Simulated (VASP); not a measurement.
# ZnCu2SnSe4 (I-4) in VASP: single point with PBE

Aim: the single point of ZnCu2SnSe4 with PBE.

Everything below comes from runs of VASP 6.6.1. Logs are shortened: lines on timing, memory, paths and dates and some standing lists are left out, and cuts for length are marked.

## Step 1: The cell of the first run

The structure is tetragonal, space group I-4 (No. 82). Conventional cell: a = 5.699 Å, b = 5.699 Å, c = 11.384 Å, α = 90.00°, β = 90.00°, γ = 90.00°. Within 3.2 Å of Cu (site symmetry -4) lie 4 Se at 2.42 Å. Cu (site symmetry -4) has 4 Se at 2.41 Å within 3.2 Å. Zn (site symmetry -4) has 4 Se at 2.46 Å within 3.3 Å. Sn (site symmetry -4) has 4 Se at 2.58 Å within 3.4 Å. Within 3.2 Å of Se (site symmetry 1) lie 2 Cu at 2.41 to 2.42 Å and 1 Zn at 2.46 Å and 1 Sn at 2.58 Å.

## Step 2: Single point, PBE, non-collinear spin, zero start, spin-orbit coupling

INCAR reads:

```
PREC = Accurate
ENCUT = 600
EDIFF = 1E-6
ISMEAR = -1
SIGMA = 0.02
LREAL = F
LASPH = T
NELM = 200
ALGO = Normal
ISIF = 2
LWAVE = F
LCHARG = F
MAGMOM = 0 0 0 0 0 0 0 0 0 0 0 0 0 0 0 0 0 0 0 0 0 0 0 0
LORBIT = 11
LSORBIT = T
GGA_COMPAT = F
LORBMOM = T
LMAXMIX = 4
GGA = PE
NBANDS = 90
KPAR = 4
```

KPOINTS reads:

```
regular mesh
0
Gamma
  6 6 6
```

POSCAR reads:

```
ZnCu2SnSe4
1.0
   -2.8497024624      2.8497024624      5.6917566642
    2.8497024624     -2.8497024624      5.6917566642
    2.8497024624      2.8497024624     -5.6917566642
Cu Zn Sn Se
2 1 1 4
Direct
    0.0000000000      0.0000000000      0.0000000000
    0.7500000000      0.2500000000      0.5000000000
    0.2500000000      0.7500000000      0.5000000000
    0.5000000000      0.5000000000      0.0000000000
    0.1033254109      0.6291550790      0.9923444395
    0.3708449210      0.3631893604      0.4741703319
    0.6368106396      0.1109809715      0.0076555605
    0.8890190285      0.8966745891      0.5258296681
```

Potentials or basis: VASP PAW PBE potentials, release 64 (Cu, Zn, Sn_d, Se).

Run with:

```sh
$ cat potpaw_PBE.64/Cu/POTCAR potpaw_PBE.64/Zn/POTCAR potpaw_PBE.64/Sn_d/POTCAR potpaw_PBE.64/Se/POTCAR > POTCAR
$ mpirun -np 4 vasp_ncl > vasp.out
```

OUTCAR:

```text
PREC = Accurate
   ENCUT = 600
   EDIFF = 1E-6
   ISMEAR = -1
   LREAL = F
   LASPH = T
   NELM = 200
   ISIF = 2
   LORBIT = 11
   LSORBIT = T
   GGA = PE

 ion  position               nearest neighbor table
   1  0.000  0.000  0.000-   7 2.42   6 2.42   8 2.42   5 2.42
   2  0.750  0.250  0.500-   6 2.41   8 2.41   5 2.41   7 2.41
   3  0.250  0.750  0.500-   5 2.46   7 2.46   6 2.46   8 2.46
   4  0.500  0.500  0.000-   7 2.58   8 2.58   6 2.58   5 2.58
   5  0.103  0.629  0.992-   2 2.41   1 2.42   3 2.46   4 2.58
   6  0.371  0.363  0.474-   2 2.41   1 2.42   3 2.46   4 2.58
   7  0.637  0.111  0.008-   2 2.41   1 2.42   3 2.46   4 2.58
   8  0.889  0.897  0.526-   2 2.41   1 2.42   3 2.46   4 2.58

  LATTYP: Found a body centered tetragonal cell.
 ALAT       =     5.6994049248
 C/A-ratio  =     1.9973161196

  Lattice vectors:

 A1 = (  -2.8497024624,   2.8497024624,   5.6917566642)
 A2 = (   2.8497024624,  -2.8497024624,   5.6917566642)
 A3 = (   2.8497024624,   2.8497024624,  -5.6917566642)

Analysis of symmetry for initial positions (statically):
=====================================================================
 Subroutine PRICEL returns:
 Original cell was already a primitive cell.

 Routine SETGRP: Setting up the symmetry group for a
 body centered tetragonal supercell.

 Subroutine GETGRP returns: Found  4 space group operations
 (whereof  4 operations were pure point group operations)
 out of a pool of 16 trial point group operations.

The static configuration has the point symmetry S_4 .

Analysis of symmetry for dynamics (positions and initial velocities):
=====================================================================
 Subroutine PRICEL returns:
 Original cell was already a primitive cell.

 Routine SETGRP: Setting up the symmetry group for a
 body centered tetragonal supercell.

 Subroutine GETGRP returns: Found  4 space group operations
 (whereof  4 operations were pure point group operations)
 out of a pool of 16 trial point group operations.

The dynamic configuration has the point symmetry S_4 .

Analysis of structural, dynamic, and magnetic symmetry:
=====================================================================
 Subroutine PRICEL returns:
 Original cell was already a primitive cell.

 Routine SETGRP: Setting up the symmetry group for a
 body centered tetragonal supercell.

 Subroutine GETGRP returns: Found  4 space group operations
 (whereof  4 operations were pure point group operations)
 out of a pool of 16 trial point group operations.

The overall configuration has the point symmetry S_4 .

 Subroutine INISYM returns: Found  4 space group operations
 (whereof  4 operations are pure point group operations),
 and found     1 'primitive' translations

----------------------------------------------------------------------------------------

                                     Primitive cell

  volume of cell :     184.8866

  direct lattice vectors                    reciprocal lattice vectors
    -2.849702462  2.849702462  5.691756664     0.000000000  0.175456914  0.087846342
     2.849702462 -2.849702462  5.691756664     0.175456914  0.000000000  0.087846342
     2.849702462  2.849702462 -5.691756664     0.175456914  0.175456914  0.000000000

  length of vectors
     6.974073571  6.974073571  6.974073571     0.196219541  0.196219541  0.248133547

  position of ions in fractional coordinates (direct lattice)
     0.000000000  0.000000000  0.000000000
     0.750000000  0.250000000  0.500000000
     0.250000000  0.750000000  0.500000000
     0.500000000  0.500000000  0.000000000
     0.103325411  0.629155079  0.992344440
     0.370844921  0.363189360  0.474170332
     0.636810640  0.110980971  0.007655560
     0.889019029  0.896674589  0.525829668

  ion indices of the primitive-cell ions
   primitive index   ion index
                 1           1
                 2           2
                 3           3
                 4           4
                 5           5
                 6           6
                 7           7
                 8           8

----------------------------------------------------------------------------------------

 KPOINTS: regular mesh

Automatic generation of k-mesh.
 Grid dimensions read from file:
 generate k-points for:    6    6    6

 Generating k-lattice:

  Cartesian coordinates                     Fractional coordinates (reciprocal lattice)
     0.000000000  0.029242819  0.014641057     0.166666667  0.000000000  0.000000000
     0.029242819  0.000000000  0.014641057     0.000000000  0.166666667  0.000000000
     0.029242819  0.029242819  0.000000000     0.000000000  0.000000000  0.166666667

  Length of vectors
     0.032703257  0.032703257  0.041355591

[... 101 lines left out ...]
  free energy    TOTEN  =       -29.68301395 eV

  energy without entropy =      -29.68275780  energy(sigma->0) =      -29.68288587

 E-fermi :   3.9861     XC(G=0):  -9.4557

 val. band max:        3.9731250133   @ k =   0.0000   0.0000   0.0000
 cond. band min:       3.9981585772   @ k =   0.0000   0.0000   0.0000
 fundamental gap:      0.0250335639
 Fermi energy:         3.9861355533

 k-point     1 :       0.0000    0.0000    0.0000
  band No.  band energies     occupation
      1     -18.8784      1.00000
      2     -18.8784      1.00000
      3     -18.8755      1.00000
      4     -18.8755      1.00000
      5     -17.8706      1.00000
      6     -17.8706      1.00000
[... 2077 lines left out ...]
     83       8.0941      0.00000
     84       8.1304      0.00000

 [... further k-points ...]

 [bands above 84 left out]

------------------------ aborting loop because EDIFF is reached ----------------------------------------

  FORCE on cell =-STRESS in cart. coord.  units (eV):
  Direction    XX          YY          ZZ          XY          YZ          ZX
  --------------------------------------------------------------------------------------
  -------------------------------------------------------------------------------------
  Total        2.7968365      2.7968365      2.7798862      0.0000000      0.0000000      0.0000000
  in kB       24.2366347     24.2366347     24.0897479      0.0000003      0.0000000      0.0000000
  external PRESSURE =      24.1876724 kB  Pullay stress =       0.0000000 kB

 VOLUME and BASIS-vectors are now :
 -----------------------------------------------------------------------------
  energy-cutoff  :      600.00
  volume of cell :      184.89
      direct lattice vectors                 reciprocal lattice vectors
    -2.849702462  2.849702462  5.691756664     0.000000000  0.175456914  0.087846342
     2.849702462 -2.849702462  5.691756664     0.175456914  0.000000000  0.087846342
     2.849702462  2.849702462 -5.691756664     0.175456914  0.175456914  0.000000000

 POSITION                                       TOTAL-FORCE (eV/Angst)
 -----------------------------------------------------------------------------------
      0.00000      0.00000      0.00000         0.000000     -0.000000     -0.000000
      0.00000      2.84970      2.84588         0.000000     -0.000000     -0.000000
      2.84970      0.00000      2.84588         0.000000     -0.000000     -0.000000
      0.00000      0.00000      5.69176         0.000000     -0.000000     -0.000000
      4.32634      1.32943     -1.47908         0.055841     -0.128867     -0.059108
      1.32943      1.37306      1.47908        -0.128867     -0.055841      0.059108
     -1.47664      1.52027      4.21267        -0.055841      0.128867     -0.059108
      1.52027      1.47664      7.17084         0.128867      0.055841      0.059108
 -----------------------------------------------------------------------------------
    total drift:                               -0.000002     -0.000002     -0.000002

  FREE ENERGIE OF THE ION-ELECTRON SYSTEM (eV)
  ---------------------------------------------------
  free  energy   TOTEN  =       -29.6830139501 eV

  energy  without entropy=      -29.6827577984  energy(sigma->0) =      -29.68288587

 orbital moment (x)

 # of ion     p       d       tot
 ----------------------------------------
  1        -0.000  -0.000  -0.000
  2         0.000   0.000   0.000
  3        -0.000  -0.000  -0.000
  4        -0.000  -0.000  -0.000
  5         0.000   0.000   0.000
  6         0.000   0.000   0.000
  7        -0.000  -0.000  -0.000
  8        -0.000  -0.000  -0.000
 ----------------------------------------
           -0.000  -0.000  -0.000

 orbital moment (y)

 # of ion     p       d       tot
 ----------------------------------------
  1         0.000  -0.000  -0.000
  2         0.000   0.000   0.000
  3         0.000  -0.000  -0.000
  4         0.000  -0.000  -0.000
  5        -0.000  -0.000  -0.000
  6         0.000   0.000   0.000
  7         0.000   0.000   0.000
  8        -0.000  -0.000  -0.000
 ----------------------------------------
            0.000  -0.000  -0.000

 orbital moment (z)

 # of ion     p       d       tot
 ----------------------------------------
  1        -0.000   0.000   0.000
  2        -0.000   0.000   0.000
  3         0.000  -0.000  -0.000
  4         0.000   0.000   0.000
  5        -0.000  -0.000  -0.000
  6        -0.000  -0.000  -0.000
  7        -0.000  -0.000  -0.000
  8        -0.000  -0.000  -0.000
 ----------------------------------------
           -0.000   0.000  -0.000

 Spin-Orbit-Coupling matrix elements

 Ion:    1  E_soc:     -0.0104175
 l=   1
     0.0000000    -0.0003273    -0.0003127
    -0.0003273     0.0000000    -0.0003273
    -0.0003127    -0.0003273     0.0000000
 l=   2
     0.0000000    -0.0001558     0.0000000    -0.0001558    -0.0012672
    -0.0001558     0.0000000    -0.0009374    -0.0001932    -0.0002974
     0.0000000    -0.0009374     0.0000000    -0.0009374     0.0000000
    -0.0001558    -0.0001932    -0.0009374     0.0000000    -0.0002974
    -0.0012672    -0.0002974     0.0000000    -0.0002974     0.0000000
 l=   3
     0.0000000     0.0000000     0.0000000     0.0000000     0.0000000     0.0000000     0.0000000
     0.0000000     0.0000000     0.0000000     0.0000000     0.0000000     0.0000000     0.0000000
     0.0000000     0.0000000     0.0000000     0.0000000     0.0000000     0.0000000     0.0000000
     0.0000000     0.0000000     0.0000000     0.0000000     0.0000000     0.0000000     0.0000000
[... 129 lines left out ...]
 l=   2
     0.0000000    -0.0000045     0.0000000    -0.0000042    -0.0000050
    -0.0000045     0.0000000    -0.0000045    -0.0000045    -0.0000015
     0.0000000    -0.0000045     0.0000000    -0.0000041     0.0000000
    -0.0000042    -0.0000045    -0.0000041     0.0000000    -0.0000010
    -0.0000050    -0.0000015     0.0000000    -0.0000010     0.0000000
 l=   3
     0.0000000     0.0000000     0.0000000     0.0000000     0.0000000     0.0000000     0.0000000
     0.0000000     0.0000000     0.0000000     0.0000000     0.0000000     0.0000000     0.0000000
     0.0000000     0.0000000     0.0000000     0.0000000     0.0000000     0.0000000     0.0000000
     0.0000000     0.0000000     0.0000000     0.0000000     0.0000000     0.0000000     0.0000000
     0.0000000     0.0000000     0.0000000     0.0000000     0.0000000     0.0000000     0.0000000
     0.0000000     0.0000000     0.0000000     0.0000000     0.0000000     0.0000000     0.0000000
     0.0000000     0.0000000     0.0000000     0.0000000     0.0000000     0.0000000     0.0000000

 total charge

# of ion       s       p       d       tot
------------------------------------------
    1        0.371   0.337   9.262   9.970
    2        0.372   0.343   9.262   9.977
    3        0.545   0.439   9.782  10.767
    4        1.151   1.050  10.054  12.255
    5        1.451   2.366   0.047   3.864
    6        1.451   2.366   0.047   3.864
    7        1.451   2.366   0.047   3.864
    8        1.451   2.366   0.047   3.864
--------------------------------------------------
tot          8.245  11.632  38.548  58.425

 magnetization (x)

# of ion       s       p       d       tot
------------------------------------------
    1        0.000  -0.000   0.000  -0.000
    2        0.000   0.000   0.000   0.000
    3        0.000   0.000   0.000   0.000
    4        0.000  -0.000   0.000  -0.000
    5        0.000   0.000   0.000   0.000
    6       -0.000  -0.000  -0.000  -0.000
    7       -0.000  -0.000  -0.000  -0.000
    8        0.000   0.000   0.000   0.000
--------------------------------------------------
tot          0.000  -0.000   0.000  -0.000

 magnetization (y)

# of ion       s       p       d       tot
------------------------------------------
    1        0.000   0.000   0.000   0.000
    2        0.000   0.000   0.000   0.000
    3        0.000   0.000   0.000   0.000
    4        0.000   0.000   0.000   0.000
    5        0.000   0.000   0.000   0.000
    6        0.000   0.000   0.000   0.000
    7       -0.000  -0.000  -0.000  -0.000
    8       -0.000  -0.000  -0.000  -0.000
--------------------------------------------------
tot          0.000  -0.000   0.000  -0.000

 magnetization (z)

# of ion       s       p       d       tot
------------------------------------------
    1        0.000   0.000  -0.000  -0.000
    2        0.000   0.000  -0.000   0.000
    3       -0.000  -0.000  -0.000  -0.000
    4       -0.000  -0.000  -0.000  -0.000
    5        0.000   0.000   0.000   0.000
    6        0.000   0.000   0.000   0.000
    7        0.000   0.000   0.000   0.000
    8        0.000   0.000   0.000   0.000
--------------------------------------------------
tot         -0.000  -0.000  -0.000  -0.000
```

Run time: 21 min. Hardware: 4 MPI ranks of Intel Xeon Platinum 8559C (Emerald Rapids), shared host; peak memory 2.2 GiB.

Results:

- Free energy: -29.6830 eV
- Pressure: 2.4 GPa
- Largest force: 0.152 eV/Å
- Net moment: 0.00 μB per cell
- Valence electrons inside the program's atomic spheres: Cu 9.97, 9.98; Zn 10.77; Sn 12.26; Se 3.86

Forces on the atoms (eV/Å):
```
Cu   0.000  0.000  0.000
Cu   0.000  0.000  0.000
Zn   0.000  0.000  0.000
Sn   0.000  0.000  0.000
Se   0.056 -0.129 -0.059
Se  -0.129 -0.056  0.059
Se  -0.056  0.129 -0.059
Se   0.129  0.056  0.059
```

Moments on the atoms (μB; x, y, z):
```
Cu  0.00 0.00 0.00
Cu  0.00 0.00 0.00
Zn  0.00 0.00 0.00
Sn  0.00 0.00 0.00
Se  0.00 0.00 0.00
Se  0.00 0.00 0.00
Se  0.00 0.00 0.00
Se  0.00 0.00 0.00
```
